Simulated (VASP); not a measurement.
# N (Imma) in VASP: electric field gradients with PBE

Aim: the electric field gradients of N with PBE.

Everything below comes from runs of VASP 6.6.1. Logs are shortened: lines on timing, memory, paths and dates and some standing lists are left out, and cuts for length are marked.

### Step 1. The cell of the first run

Symmetry: Imma, No. 74, orthorhombic system. Conventional cell: a = 2.959 Å, b = 2.959 Å, c = 4.184 Å, α = 90.00°, β = 90.00°, γ = 90.00°. Within 2.4 Å of N (site symmetry mm2) lie 4 N at 1.79 to 1.83 Å.

### Step 2. Electric field gradients, PBE (atom 1 (N) moved by [0.03, 0.0, 0.0] A)

The input, INCAR:

```
SYSTEM = N
PREC     = Accurate       ! precision mode
ENCUT    = 520            ! plane-wave cutoff, eV
EDIFF    = 1E-8           ! SCF threshold, eV
ISMEAR   = -1             ! smearing method
SIGMA    = 0.08           ! smearing width, eV
LREAL    = .FALSE.        ! projectors in reciprocal space
LASPH    = .TRUE.         ! aspherical terms in the spheres
NELM     = 80             ! most SCF steps
ALGO     = Normal         ! electronic algorithm
ISIF     = 2              ! what is computed and relaxed
LWAVE    = .FALSE.        ! write WAVECAR
LCHARG   = .FALSE.        ! write CHGCAR
GGA      = PE             ! functional
LEFG     = .TRUE.       
NBANDS   = 12             ! bands
```

The input, KPOINTS:

```
regular mesh
0
G
  13 13 13
  0 0 0
```

The input, POSCAR:

```
N
1.0
    0.0000000000      2.0920680405      2.0920680405
    2.0920680405      0.0000000000      2.0920680405
    2.0920680405      2.0920680405      0.0000000000
N
2
Direct
   -0.0071699389      0.0071699389      0.0071699389
    0.2500000000      0.2500000000      0.2500000000
```

Potentials or basis: VASP PAW PBE potentials, release 64 (N).

On the command line:

```console
cat potpaw_PBE.64/N/POTCAR > POTCAR
mpirun -np 1 vasp_std > vasp.out
```

OUTCAR:

```text
SYSTEM = N
   PREC = Accurate
   ENCUT = 520
   EDIFF = 1E-8
   ISMEAR = -1
   LREAL = .FALSE.
   LASPH = .TRUE.
   NELM = 80
   ISIF = 2
   GGA = PE

 ion  position               nearest neighbor table
   1  0.993  0.007  0.007-
   2  0.250  0.250  0.250-

  LATTYP: Found a face centered cubic cell.
 ALAT       =     4.1841360810

  Lattice vectors:

 A1 = (   0.0000000000,   2.0920680405,   2.0920680405)
 A2 = (   2.0920680405,   0.0000000000,   2.0920680405)
 A3 = (   2.0920680405,   2.0920680405,   0.0000000000)

Analysis of symmetry for initial positions (statically):
=====================================================================
 Subroutine PRICEL returns:
 Original cell was already a primitive cell.

 Routine SETGRP: Setting up the symmetry group for a
 face centered cubic supercell.

 Subroutine GETGRP returns: Found  8 space group operations
 (whereof  4 operations were pure point group operations)
 out of a pool of 48 trial point group operations.

The static configuration has the point symmetry C_2v.
 The point group associated with its full space group is D_2h.

Analysis of symmetry for dynamics (positions and initial velocities):
=====================================================================
 Subroutine PRICEL returns:
 Original cell was already a primitive cell.

 Routine SETGRP: Setting up the symmetry group for a
 face centered cubic supercell.

 Subroutine GETGRP returns: Found  8 space group operations
 (whereof  4 operations were pure point group operations)
 out of a pool of 48 trial point group operations.

The dynamic configuration has the point symmetry C_2v.
 The point group associated with its full space group is D_2h.

 Subroutine INISYM returns: Found  8 space group operations
 (whereof  4 operations are pure point group operations),
 and found     1 'primitive' translations

----------------------------------------------------------------------------------------

                                     Primitive cell

  volume of cell :      18.3129

  direct lattice vectors                    reciprocal lattice vectors
     0.000000000  2.092068041  2.092068041    -0.238997963  0.238997963  0.238997963
     2.092068041  0.000000000  2.092068041     0.238997963 -0.238997963  0.238997963
     2.092068041  2.092068041  0.000000000     0.238997963  0.238997963 -0.238997963

  length of vectors
     2.958630996  2.958630996  2.958630996     0.413956615  0.413956615  0.413956615

  position of ions in fractional coordinates (direct lattice)
     0.992830061  0.007169939  0.007169939
     0.250000000  0.250000000  0.250000000

  ion indices of the primitive-cell ions
   primitive index   ion index
                 1           1
                 2           2

----------------------------------------------------------------------------------------

 KPOINTS: regular mesh

Automatic generation of k-mesh.
 Grid dimensions read from file:
 generate k-points for:   13   13   13

 Generating k-lattice:

  Cartesian coordinates                     Fractional coordinates (reciprocal lattice)
    -0.018384459  0.018384459  0.018384459     0.076923077  0.000000000  0.000000000
     0.018384459 -0.018384459  0.018384459     0.000000000  0.076923077  0.000000000
     0.018384459  0.018384459 -0.018384459     0.000000000  0.000000000  0.076923077

  Length of vectors
     0.031842817  0.031842817  0.031842817

  Shift w.r.t. Gamma in fractional coordinates (k-lattice)
     0.000000000  0.000000000  0.000000000

 Subroutine IBZKPT returns following result:
 ===========================================

 Found    343 irreducible k-points:

 Following reciprocal coordinates:
            Coordinates               Weight
  0.000000  0.000000  0.000000      1.000000
  0.076923  0.000000  0.000000      4.000000
  0.000000  0.076923  0.000000      4.000000
  0.153846  0.000000  0.000000      4.000000
  0.000000  0.153846  0.000000      4.000000
  0.230769  0.000000  0.000000      4.000000
[... 16 lines left out ...]
  0.153846 -0.076923 -0.076923      4.000000
  0.307692  0.076923  0.000000      8.000000
 [... further k-points ...]
   k-points           NKPTS =    343   k-points in BZ     NKDIM =    343   number of bands    NBANDS=     12
   number of dos      NEDOS =    301   number of ions     NIONS =      2
   total plane-waves  NPLWV =  13824
   dimension x,y,z NGX =    24 NGY =   24 NGZ =   24
   dimension x,y,z NGXF=    48 NGYF=   48 NGZF=   48
   ions per type =               2
   NGX,Y,Z   is equivalent  to a cutoff of  13.49, 13.49, 13.49 a.u.
   NGXF,Y,Z  is equivalent  to a cutoff of  26.97, 26.97, 26.97 a.u.
 SYSTEM =  N
   PREC   = accura    normal or accurate (medium, high low for compatibility)
   ISTART =      0    job   : 0-new  1-cont  2-samecut
   ICHARG =      2    charge: 1-file 2-atom 10-const
   ISPIN  =      1    spin polarized calculation?
   LNONCOLLINEAR =      F non collinear calculations
   LSORBIT =      F    spin-orbit coupling
   LASPH  =      T    aspherical Exc in radial PAW
   ENCUT  =  520.0 eV  38.22 Ry    6.18 a.u.   5.50  5.50  5.50*2*pi/ulx,y,z
   NELM   =     80;   NELMIN=  2; NELMDL= -5     # of ELM steps
   EDIFF  = 0.1E-07   stopping-criterion for ELM
   LREAL  =      F    real-space projection
   EDIFFG = 0.1E-06   stopping-criterion for IOM
   NSW    =      0    number of steps for IOM
   IBRION =     -1    ionic relax: 0-MD 1-quasi-New 2-CG
   NFREE  =      0    steps in history (QN), initial steepest desc. (CG)
   ISIF   =      2    stress and relaxation
   ISYM   =      2    0-nonsym 1-usesym 2-fastsym
   POTIM  = 0.5000    time-step for ionic-motion
   TEBEG  =    0.0;   TEEND  =   0.0 temperature during run
   PSTRESS=    0.0 pullay stress
   NELECT =      10.0000    total number of electrons
   NUPDOWN=      -1.0000    fix difference up-down
   EMIN   =  10.00;   EMAX   =-10.00  energy-range for DOS
   EFERMI =   0.00;   METHOD = LEGACY
   ISMEAR =    -1;   SIGMA  =   0.08  broadening in eV -4-tet -1-fermi 0-gaus
   EFERMI_NEDOS =   21; number of points for ismear=-14 and -15
   IALGO  =     38    algorithm
   IMIX   =      4    mixing-type and parameters
     AMIX     =   0.40;   BMIX     =  1.00
     AMIX_MAG =   1.60;   BMIX_MAG =  1.00
  volume/ion in A,a.u.               =       9.16        61.79
  Fermi-wavevector in a.u.,A,eV,Ry     =   1.338101  2.528645 24.361441  1.790515
  Thomas-Fermi vector in A             =   2.466598
   LORBIT       =      0    0 simple, 1 ext, 2 COOP (PROOUT), +10 PAW based schemes
   GGA     = PE    functional components
   LHFCALC =     F    Hartree Fock is set to
   AEXX    =    0.0000 exact exchange contribution
   IVDW    =     0    specifies the selected vdW correction
   LEPSILON=     F    determine dielectric tensor
   LRPA    =     F    only Hartree local field effects (RPA)
 non-spin polarized calculation
  energy-cutoff  :      520.00
  volume of cell :       18.31
 maximum number of plane-waves:       531
 NGX is ok and might be reduce to    24
   NGX = 11   NGY = 11   NGZ = 11

 number of electron      10.0000000 magnetization

 Free energy of the ion-electron system (eV)
  ---------------------------------------------------
  ext. energy  EPLUGINS =         0.00000000
  ---------------------------------------------------
  free energy    TOTEN  =       -10.41717062 eV

  energy without entropy =      -10.40413997  energy(sigma->0) =      -10.41065529

 E-fermi :   4.3366     XC(G=0): -10.9834

 val. band max:        4.3348458166   @ k =  -0.2308   0.3846   0.1538
 cond. band min:       4.3426610382   @ k =   0.1538   0.1538   0.0000
 fundamental gap:      0.0078152217
 Fermi energy:         4.3365871653

 k-point     1 :       0.0000    0.0000    0.0000
  band No.  band energies     occupation
      1     -16.1533      2.00000
      2      -1.7056      2.00000
      3       0.4595      2.00000
      4       0.7539      2.00000
      5       1.0318      2.00000
      6       4.5959      0.07524
      7       4.8488      0.00331
      8       5.1308      0.00010
      9      15.2002      0.00000
     10      26.5753      0.00000
     11      26.5803      0.00000
     12      26.6252      0.00000

 k-point     2 :       0.0769    0.0000    0.0000
  band No.  band energies     occupation
      1     -16.0509      2.00000
      2      -2.4061      2.00000
      3       0.5061      2.00000
      4       0.8997      2.00000
      5       0.9586      2.00000
      6       4.7542      0.01076
      7       5.0108      0.00044
      8       5.2929      0.00001
      9      15.4104      0.00000
     10      25.0592      0.00000
     11      25.1344      0.00000
     12      26.1799      0.00000

 k-point     3 :       0.0000    0.0769    0.0000
  band No.  band energies     occupation
      1     -16.0532      2.00000
      2      -2.3075      2.00000
      3       0.3541      2.00000
      4       0.7063      2.00000
      5       1.1808      2.00000
      6       4.7834      0.00747
      7       5.0170      0.00040
      8       5.2680      0.00002
      9      15.4198      0.00000
     10      25.1527      0.00000
     11      25.2127      0.00000
     12      25.9446      0.00000
[... 286 lines left out ...]
 k-point    23 :       0.1538   -0.0769   -0.0769
  band No.  band energies     occupation
      1     -15.3565      2.00000
      2      -4.9008      2.00000
      3      -0.3908      2.00000
      4      -0.0505      2.00000
      5       2.0614      2.00000
      6       5.1773      0.00005
      7       5.8909      0.00000
      8       6.6234      0.00000
      9      16.4886      0.00000
     10      21.4211      0.00000
     11      24.7107      0.00000
     12      25.2861      0.00000

 k-point    24 :       0.3077    0.0769    0.0000
  band No.  band energies     occupation
      1     -14.7572      2.00000
      2      -6.4166      2.00000
      3      -0.6335      2.00000
      4      -0.4244      2.00000
      5       2.0028      2.00000
      6       5.5318      0.00000
      7       6.5757      0.00000
      8       7.3894      0.00000
      9      16.9716      0.00000
     10      20.8688      0.00000
     11      24.1149      0.00000
     12      24.3646      0.00000

 [... further k-points ...]

------------------------ aborting loop because EDIFF is reached ----------------------------------------

  FORCE on cell =-STRESS in cart. coord.  units (eV):
  Direction    XX          YY          ZZ          XY          YZ          ZX
  --------------------------------------------------------------------------------------
  -------------------------------------------------------------------------------------
  Total        0.0509393     -0.0316095     -0.0316095      0.0000000     -0.3064237      0.0000000
  in kB        4.4566231     -2.7654851     -2.7654851      0.0000000    -26.8086847      0.0000000
  external PRESSURE =      -0.3581157 kB  Pullay stress =       0.0000000 kB

 VOLUME and BASIS-vectors are now :
 -----------------------------------------------------------------------------
  energy-cutoff  :      520.00
  volume of cell :       18.31
      direct lattice vectors                 reciprocal lattice vectors
     0.000000000  2.092068041  2.092068041    -0.238997963  0.238997963  0.238997963
     2.092068041  0.000000000  2.092068041     0.238997963 -0.238997963  0.238997963
     2.092068041  2.092068041  0.000000000     0.238997963  0.238997963 -0.238997963

 POSITION                                       TOTAL-FORCE (eV/Angst)
 -----------------------------------------------------------------------------------
      0.03000      2.09207      2.09207         0.007498      0.000000      0.000000
      1.04603      1.04603      1.04603        -0.007498      0.000000      0.000000
 -----------------------------------------------------------------------------------
    total drift:                                0.000003      0.000000      0.000000

  FREE ENERGIE OF THE ION-ELECTRON SYSTEM (eV)
  ---------------------------------------------------
  free  energy   TOTEN  =       -10.4171706201 eV

  energy  without entropy=      -10.4041399658  energy(sigma->0) =      -10.41065529

 Electric field gradients (V/A^2)
---------------------------------------------------------------------
 ion       V_xx      V_yy      V_zz      V_xy      V_xz      V_yz
---------------------------------------------------------------------
   1       0.283    -0.141    -0.141    -0.000    -0.000     4.467
   2       0.283    -0.141    -0.141    -0.000    -0.000     4.467
---------------------------------------------------------------------

 Electric field gradients after diagonalization (V/A^2)
 (convention: |V_zz| > |V_xx| > |V_yy|)
----------------------------------------------------------------------
 ion       V_xx      V_yy      V_zz     asymmetry (V_yy - V_xx)/ V_zz
----------------------------------------------------------------------
   1       4.326     0.283    -4.609       0.877
   2       4.326     0.283    -4.609       0.877
----------------------------------------------------------------------

           NMR quadrupolar parameters

 Cq : quadrupolar parameter    Cq=e*Q*V_zz/h
 eta: asymmetry parameters     (V_yy - V_xx)/ V_zz
 Q  : nuclear electric quadrupole moment in mb (millibarn)
----------------------------------------------------------------------
 ion       Cq(MHz)       eta       Q (mb)
----------------------------------------------------------------------
   1      -0.011       0.877       1.000
   2      -0.011       0.877       1.000
----------------------------------------------------------------------
```

It used 98 s of CPU time on 1 thread of AMD EPYC 7R13 Processor (Zen 3), with other jobs on the host.

Results:

* Free energy: -10.4172 eV
* Pressure: 0.0 GPa
* Largest force: 0.007 eV/Å
* Band gap on the k mesh: zero (band 5 reaches 5.09 eV, above the bottom of band 6 at 3.78 eV)

Forces in eV/Å, atoms in the order of the input:
```
N    0.007  0.000  0.000
N   -0.007  0.000  0.000
```

Stress tensor (GPa, compression positive):
```
 0.45  0.00  0.00
 0.00 -0.28 -2.68
 0.00 -2.68 -0.28
```

Electric field gradients, principal values (V/Å²):
```csv
atom,least,middle,greatest (by size)
1 N,0.283,4.326,-4.609
2 N,0.283,4.326,-4.609
```

Caveat: the cell differs from its parent crystal (atom 1 (N) moved by [0.03, 0.0, 0.0] A); without QUAD_EFG the Cq values of the log hold for a quadrupole moment of 1 mb, not for the nuclei.
